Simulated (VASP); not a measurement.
# Ir (P6_3/mmc) in VASP: a series of runs

The runs below take Ir through single point, relaxation of cell and atoms, with r2SCAN.

All numbers are computed with VASP 6.6.1; they aren't measurements. Logs are shortened: lines on timing, memory, paths and dates and some standing lists are left out, and cuts for length are marked.

## 1. The cell of the first run

It takes space group P6_3/mmc (No. 194, hexagonal). The conventional cell has a = 2.692 Å, b = 2.692 Å, c = 4.368 Å, α = 90.00°, β = 90.00°, γ = 120.00°. Ir (site symmetry -6m2) has 12 Ir at 2.68 to 2.69 Å within 3.5 Å.

This isn't the form of Ir at room conditions, which is fcc.

## 2. Single point, r2SCAN (13.71 Å³/atom)

Contents of POSCAR:

```
Ir
1.0
    2.6922074120      0.0000000000      0.0000000000
   -1.3461037060      2.3315200110      0.0000000000
    0.0000000000      0.0000000000      4.3678042004
Ir
2
Direct
    0.3333333333      0.6666666667      0.2500000000
    0.6666666667      0.3333333333      0.7500000000
```

Contents of INCAR.step1:

```
SYSTEM = Ir
PREC = Accurate
ENCUT = 620
ISMEAR = -1
SIGMA = 0.1
LREAL = .False.
LASPH = .True.
NELM = 120
NBANDS = 24
GGA = PE
ALGO = Normal
EDIFF = 1E-5
LWAVE = .True.
LCHARG = .False.
GGA_COMPAT = .False.
```

Contents of INCAR.step2:

```
SYSTEM = Ir
PREC = Accurate
ENCUT = 620
EDIFF = 1E-6
ISMEAR = -1
SIGMA = 0.1
LREAL = .False.
LASPH = .True.
NELM = 120
ALGO = Normal
ISIF = 2
LWAVE = .False.
LCHARG = .False.
METAGGA = R2SCAN
LMIXTAU = .True.
NBANDS = 24
ISTART = 1
GGA_COMPAT = .False.
```

Contents of KPOINTS:

```
Automatic mesh
0
Gamma
  15 15 8
  0 0 0
```

Potentials or basis: VASP PAW PBE potentials, release 64 (Ir_sv_GW).

Launch:

```console
cat potpaw_PBE.64/Ir_sv_GW/POTCAR > POTCAR
cp INCAR.step1 INCAR
mpirun -np 1 vasp_std > vasp.out
cp INCAR.step2 INCAR
mpirun -np 1 vasp_std > vasp.out
```

OUTCAR:

```text
SYSTEM = Ir
   PREC = Accurate
   ENCUT = 620
   EDIFF = 1E-6
   ISMEAR = -1
   LREAL = .False.
   LASPH = .True.
   NELM = 120
   ISIF = 2
   METAGGA = R2SCAN
   ISTART = 1

 ion  position               nearest neighbor table
   1  0.333  0.667  0.250-   2 2.68   2 2.68   2 2.68   2 2.68   2 2.68   2 2.68
   2  0.667  0.333  0.750-   1 2.68   1 2.68   1 2.68   1 2.68   1 2.68   1 2.68

  LATTYP: Found a hexagonal cell.
 ALAT       =     2.6922074120
 C/A-ratio  =     1.6223877035

  Lattice vectors:

 A1 = (   2.6922074120,   0.0000000000,   0.0000000000)
 A2 = (  -1.3461037060,   2.3315200110,   0.0000000000)
 A3 = (   0.0000000000,   0.0000000000,   4.3678042004)

Analysis of symmetry for initial positions (statically):
=====================================================================
 Subroutine PRICEL returns:
 Original cell was already a primitive cell.

 Routine SETGRP: Setting up the symmetry group for a
 hexagonal supercell.

 Subroutine GETGRP returns: Found 24 space group operations
 (whereof 12 operations were pure point group operations)
 out of a pool of 24 trial point group operations.

The static configuration has the point symmetry D_3d.
 The point group associated with its full space group is D_6h.

Analysis of symmetry for dynamics (positions and initial velocities):
=====================================================================
 Subroutine PRICEL returns:
 Original cell was already a primitive cell.

 Routine SETGRP: Setting up the symmetry group for a
 hexagonal supercell.

 Subroutine GETGRP returns: Found 24 space group operations
 (whereof 12 operations were pure point group operations)
 out of a pool of 24 trial point group operations.

The dynamic configuration has the point symmetry D_3d.
 The point group associated with its full space group is D_6h.

 Subroutine INISYM returns: Found 24 space group operations
 (whereof 12 operations are pure point group operations),
 and found     1 'primitive' translations

----------------------------------------------------------------------------------------

                                     Primitive cell

  volume of cell :      27.4164

  direct lattice vectors                    reciprocal lattice vectors
     2.692207412  0.000000000  0.000000000     0.371442407  0.214452373  0.000000000
    -1.346103706  2.331520011  0.000000000     0.000000000  0.428904747  0.000000000
     0.000000000  0.000000000  4.367804200     0.000000000  0.000000000  0.228947992

  length of vectors
     2.692207412  2.692207412  4.367804200     0.428904747  0.428904747  0.228947992

  position of ions in fractional coordinates (direct lattice)
     0.333333333  0.666666667  0.250000000
     0.666666667  0.333333333  0.750000000

  ion indices of the primitive-cell ions
   primitive index   ion index
                 1           1
                 2           2

----------------------------------------------------------------------------------------

 KPOINTS: Automatic mesh

Automatic generation of k-mesh.
 Grid dimensions read from file:
 generate k-points for:   15   15    8

 Generating k-lattice:

  Cartesian coordinates                     Fractional coordinates (reciprocal lattice)
     0.024762827  0.014296825  0.000000000     0.066666667  0.000000000  0.000000000
     0.000000000  0.028593650  0.000000000     0.000000000  0.066666667  0.000000000
     0.000000000  0.000000000  0.028618499     0.000000000  0.000000000  0.125000000

  Length of vectors
     0.028593650  0.028593650  0.028618499

  Shift w.r.t. Gamma in fractional coordinates (k-lattice)
     0.000000000  0.000000000  0.000000000

 Subroutine IBZKPT returns following result:
 ===========================================

 Found    135 irreducible k-points:

 Following reciprocal coordinates:
            Coordinates               Weight
  0.000000  0.000000  0.000000      1.000000
  0.066667 -0.000000  0.000000      6.000000
  0.133333 -0.000000  0.000000      6.000000
  0.200000  0.000000  0.000000      6.000000
  0.266667 -0.000000  0.000000      6.000000
  0.333333 -0.000000  0.000000      6.000000
[... 16 lines left out ...]
  0.333333  0.200000  0.000000     12.000000
  0.400000  0.200000  0.000000      6.000000
 [... further k-points ...]
   k-points           NKPTS =    135   k-points in BZ     NKDIM =    135   number of bands    NBANDS=     24
   number of dos      NEDOS =    301   number of ions     NIONS =      2
   total plane-waves  NPLWV =  20736
   dimension x,y,z NGX =    24 NGY =   24 NGZ =   36
   dimension x,y,z NGXF=    48 NGYF=   48 NGZF=   72
   ions per type =               2
   NGX,Y,Z   is equivalent  to a cutoff of  14.82, 14.82, 13.70 a.u.
   NGXF,Y,Z  is equivalent  to a cutoff of  29.64, 29.64, 27.40 a.u.
 SYSTEM =  Ir
   PREC   = accura    normal or accurate (medium, high low for compatibility)
   ISTART =      1    job   : 0-new  1-cont  2-samecut
   ICHARG =      0    charge: 1-file 2-atom 10-const
   ISPIN  =      1    spin polarized calculation?
   LNONCOLLINEAR =      F non collinear calculations
   LSORBIT =      F    spin-orbit coupling
   LASPH  =      T    aspherical Exc in radial PAW
   ENCUT  =  620.0 eV  45.57 Ry    6.75 a.u.   5.47  5.47  8.87*2*pi/ulx,y,z
   NELM   =    120;   NELMIN=  2; NELMDL=  0     # of ELM steps
   EDIFF  = 0.1E-05   stopping-criterion for ELM
   LREAL  =      F    real-space projection
   EDIFFG = 0.1E-04   stopping-criterion for IOM
   NSW    =      0    number of steps for IOM
   IBRION =     -1    ionic relax: 0-MD 1-quasi-New 2-CG
   NFREE  =      0    steps in history (QN), initial steepest desc. (CG)
   ISIF   =      2    stress and relaxation
   ISYM   =      2    0-nonsym 1-usesym 2-fastsym
   POTIM  = 0.5000    time-step for ionic-motion
   TEBEG  =    0.0;   TEEND  =   0.0 temperature during run
   PSTRESS=    0.0 pullay stress
   NELECT =      34.0000    total number of electrons
   NUPDOWN=      -1.0000    fix difference up-down
   EMIN   =  10.00;   EMAX   =-10.00  energy-range for DOS
   EFERMI =   0.00;   METHOD = LEGACY
   ISMEAR =    -1;   SIGMA  =   0.10  broadening in eV -4-tet -1-fermi 0-gaus
   EFERMI_NEDOS =   21; number of points for ismear=-14 and -15
   IALGO  =     38    algorithm
   IMIX   =      4    mixing-type and parameters
     AMIX     =   0.40;   BMIX     =  1.00
     AMIX_MAG =   1.60;   BMIX_MAG =  1.00
  volume/ion in A,a.u.               =      13.71        92.51
  Fermi-wavevector in a.u.,A,eV,Ry     =   1.758858  3.323760 42.090747  3.093583
  Thomas-Fermi vector in A             =   2.827934
   LORBIT       =      0    0 simple, 1 ext, 2 COOP (PROOUT), +10 PAW based schemes
   METAGGA = R2SCAN    functional components
   LHFCALC =     F    Hartree Fock is set to
   AEXX    =    0.0000 exact exchange contribution
   IVDW    =     0    specifies the selected vdW correction
   LEPSILON=     F    determine dielectric tensor
   LRPA    =     F    only Hartree local field effects (RPA)
 non-spin polarized calculation
  energy-cutoff  :      620.00
  volume of cell :       27.42
 maximum number of plane-waves:       989
 NGX is ok and might be reduce to    24

 number of electron      34.0000000 magnetization

 Free energy of the ion-electron system (eV)
  ---------------------------------------------------
  ext. energy  EPLUGINS =         0.00000000
  ---------------------------------------------------
  free energy    TOTEN  =      -105.62342836 eV

  energy without entropy =     -105.55389841  energy(sigma->0) =     -105.58866338

 E-fermi :  13.4328     XC(G=0): -16.1417

 val. band max:       13.4211370100   @ k =   0.2000   0.0667   0.3750
 cond. band min:      13.4351190820   @ k =   0.3333   0.1333   0.3750
 fundamental gap:      0.0139820720
 Fermi energy:        13.4328348496

 k-point     1 :       0.0000    0.0000    0.0000
  band No.  band energies     occupation
      1     -81.8493      2.00000
      2     -81.7595      2.00000
      3     -38.5725      2.00000
      4     -37.7413      2.00000
      5     -37.7413      2.00000
      6     -37.6112      2.00000
[... 16 lines left out ...]
     23      29.7910      0.00000
     24      31.0047      0.00000

 k-point     2 :       0.0667   -0.0000    0.0000
  band No.  band energies     occupation
      1     -81.8457      2.00000
      2     -81.7579      2.00000
      3     -38.5592      2.00000
      4     -37.7722      2.00000
      5     -37.7513      2.00000
      6     -37.6361      2.00000
[... 16 lines left out ...]
     23      30.0407      0.00000
     24      31.3286      0.00000

 k-point     3 :       0.1333   -0.0000    0.0000
  band No.  band energies     occupation
      1     -81.8362      2.00000
      2     -81.7536      2.00000
      3     -38.5207      2.00000
      4     -37.8594      2.00000
      5     -37.7789      2.00000
      6     -37.7260      2.00000
[... 16 lines left out ...]
     23      30.6416      0.00000
     24      32.0472      0.00000

 k-point     4 :       0.2000    0.0000    0.0000
  band No.  band energies     occupation
      1     -81.8223      2.00000
      2     -81.7481      2.00000
      3     -38.4608      2.00000
      4     -37.9880      2.00000
      5     -37.8560      2.00000
      6     -37.8187      2.00000
[... 16 lines left out ...]
     23      30.5158      0.00000
     24      31.7310      0.00000

 k-point     5 :       0.2667   -0.0000    0.0000
  band No.  band energies     occupation
      1     -81.8055      2.00000
      2     -81.7419      2.00000
      3     -38.3846      2.00000
      4     -38.1352      2.00000
      5     -38.0012      2.00000
      6     -37.8631      2.00000
[... 16 lines left out ...]
     23      29.3804      0.00000
     24      29.8294      0.00000

 k-point     6 :       0.3333   -0.0000    0.0000
  band No.  band energies     occupation
      1     -81.7882      2.00000
      2     -81.7368      2.00000
      3     -38.3006      2.00000
      4     -38.2754      2.00000
      5     -38.1365      2.00000
      6     -37.9044      2.00000
[... 16 lines left out ...]
     23      28.0092      0.00000
     24      28.3773      0.00000
[... 379 lines left out ...]
 k-point    21 :       0.2000    0.2000    0.0000
  band No.  band energies     occupation
      1     -81.7837      2.00000
      2     -81.7359      2.00000
      3     -38.2784      2.00000
      4     -38.1989      2.00000
      5     -38.1898      2.00000
      6     -37.9225      2.00000
[... 16 lines left out ...]
     23      25.2562      0.00000
     24      29.5277      0.00000

 k-point    22 :       0.2667    0.2000    0.0000
  band No.  band energies     occupation
      1     -81.7694      2.00000
      2     -81.7337      2.00000
      3     -38.2924      2.00000
      4     -38.2245      2.00000
      5     -38.1987      2.00000
      6     -37.9924      2.00000
[... 16 lines left out ...]
     23      24.4359      0.00000
     24      29.2010      0.00000

 k-point    23 :       0.3333    0.2000    0.0000
  band No.  band energies     occupation
      1     -81.7580      2.00000
      2     -81.7340      2.00000
      3     -38.3546      2.00000
      4     -38.2329      2.00000
      5     -38.1265      2.00000
      6     -38.0577      2.00000
[... 16 lines left out ...]
     23      25.8172      0.00000
     24      28.5414      0.00000

 k-point    24 :       0.4000    0.2000    0.0000
  band No.  band energies     occupation
      1     -81.7529      2.00000
      2     -81.7350      2.00000
      3     -38.3762      2.00000
      4     -38.2303      2.00000
      5     -38.0915      2.00000
      6     -38.0869      2.00000
[... 16 lines left out ...]
     23      26.4310      0.00000
     24      27.4980      0.00000

 [... further k-points ...]
[... 5 lines left out ...]
  --------------------------------------------------------------------------------------
  -------------------------------------------------------------------------------------
  Total        2.6874367      2.6874367      2.6776963     -0.0000000      0.0000000      0.0000000
  in kB      157.0500193    157.0500193    156.4808079     -0.0000000      0.0000000      0.0000000
  external PRESSURE =     156.8602822 kB  Pullay stress =       0.0000000 kB

 VOLUME and BASIS-vectors are now :
 -----------------------------------------------------------------------------
  energy-cutoff  :      620.00
  volume of cell :       27.42
      direct lattice vectors                 reciprocal lattice vectors
     2.692207412  0.000000000  0.000000000     0.371442407  0.214452373  0.000000000
    -1.346103706  2.331520011  0.000000000     0.000000000  0.428904747  0.000000000
     0.000000000  0.000000000  4.367804200     0.000000000  0.000000000  0.228947992

 POSITION                                       TOTAL-FORCE (eV/Angst)
 -----------------------------------------------------------------------------------
     -0.00000      1.55435      1.09195        -0.000000      0.000000      0.000000
      1.34610      0.77717      3.27585         0.000000     -0.000000      0.000000
 -----------------------------------------------------------------------------------
    total drift:                               -0.000000      0.000000     -0.000000

  FREE ENERGIE OF THE ION-ELECTRON SYSTEM (eV)
  ---------------------------------------------------
  free  energy   TOTEN  =      -105.6234283581 eV

  energy  without entropy=     -105.5538984080  energy(sigma->0) =     -105.58866338
```

Run time: 4.2 min. Hardware: 1 thread of Intel Xeon Platinum 8488C (Sapphire Rapids), shared host; peak memory 0.24 GiB.

Results:

```yaml
Free_energy: -105.6234 eV
Pressure: 15.7 GPa
Band_gap_on_the_k_mesh: zero (bands 17 and 18 overlap by 3.58 eV)
```

Levels at points of the mesh, in eV from the Fermi level:
```tsv
k point	band 15	band 16	band 17	band 18	band 19	band 20
(0.00, 0.00, 0.00)	-3.50	-2.63	-2.63	-0.88	0.29	0.29
(0.00, 0.00, 0.50)	-4.34	-4.34	-0.52	-0.52	-0.52	-0.52
```

Caveat: the cell stands under pressure; the PAW data sets were made with another functional, which shifts forces and pressure a little; spin-orbit coupling is left out, which moves the levels of the heavy elements.

## 3. Relaxation of cell and atoms, r2SCAN, collinear spin

This run uses another cell than the first one, of 14.15 Å³/atom.

Contents of POSCAR:

```
Ir
1.0
    2.7148619862      0.0000000000      0.0000000000
   -1.3574309931      2.3511394478      0.0000000000
    0.0000000000      0.0000000000      4.4333696235
Ir
2
Direct
    0.3333333333      0.6666666667      0.2500000000
    0.6666666667      0.3333333333      0.7500000000
```

Contents of INCAR.step1:

```
PREC = Accurate
ENCUT = 600
ISMEAR = -1
SIGMA = 0.05
LREAL = False
LASPH = True
NELM = 150
ISPIN = 2
MAGMOM = 1 1
LMAXMIX = 4
GGA = PE
ALGO = Normal
EDIFF = 1E-4
LWAVE = True
LCHARG = False
```

Contents of INCAR.step2:

```
PREC = Accurate
ENCUT = 600
EDIFF = 1E-7
ISMEAR = -1
SIGMA = 0.05
LREAL = False
LASPH = True
NELM = 150
ALGO = Normal
ISIF = 3
LWAVE = False
LCHARG = False
ISPIN = 2
MAGMOM = 1 1
LORBIT = 11
LMAXMIX = 4
METAGGA = R2SCAN
LMIXTAU = True
IBRION = 2
NSW = 80
EDIFFG = -0.01
ISTART = 1
```

Contents of KPOINTS:

```
regular mesh
0
Gamma
  13 13 7
```

Potentials or basis: VASP PAW PBE potentials, release 64 (Ir).

Launch:

```console
cat potpaw_PBE.64/Ir/POTCAR > POTCAR
cp INCAR.step1 INCAR
mpirun -np 1 vasp_std > vasp.out
cp INCAR.step2 INCAR
mpirun -np 1 vasp_std > vasp.out
```

Run time: 7.1 min. Hardware: 1 thread of Intel Xeon 6975P-C (Granite Rapids), shared host; peak memory 0.25 GiB.

It converged, with:

```yaml
Free_energy: -104.5528 eV
Relaxed_volume: 14.36 Å³/atom
Relaxed_cell: a = 2.733 Å, b = 2.733 Å, c = 4.442 Å, α = 90.00°, β = 90.00°, γ = 120.00°
Space_group_after_relaxing_to_0.1_Å: P6_3/mmc (No. 194)
Energy_gained_by_relaxing: 4.0 meV/atom
Ionic_steps: 6
Pressure_after_relaxing: 0.0 GPa
Band_gap_on_the_k_mesh: zero (filled and empty bands overlap)
Net_moment: 0.00 μB per cell
Valence_electrons_inside_the_program's_atomic_spheres: Ir 8.34
```

Step by step:
```
step  energy change (eV)  largest force (eV/Å)  pressure (GPa)  volume (Å³)
   1              0.0000                0.0000            5.82        28.30
   2              0.0996                0.0000          -18.75        30.45
   3             -0.0078                0.0000           -0.20        28.74
   4             -0.0078                0.0000           -0.07        28.73
   5             -0.0080                0.0000            0.03        28.72
   6             -0.0080                0.0000            0.01        28.73
```

Final structure:
```
Ir
1.0
     2.73271    0.00000    0.00000
    -1.36636    2.36660    0.00000
     0.00000    0.00000    4.44178
Ir
2
Direct
  0.33333 0.66667 0.25000
  0.66667 0.33333 0.75000
```

Levels at points of the mesh, in eV from the Fermi level:
Spin up:
```tsv
k point	band 7	band 8	band 9	band 10	band 11	band 12
(0.00, 0.00, 0.00)	-3.28	-2.45	-2.45	-0.80	0.25	0.25
```
Spin down:
```csv
k point,band 7,band 8,band 9,band 10,band 11,band 12
"(0.00, 0.00, 0.00)",-3.28,-2.45,-2.45,-0.80,0.25,0.25
```

Caveat: the PAW data sets were made with another functional, which shifts forces and pressure a little; spin-orbit coupling is left out, which moves the levels of the heavy elements.
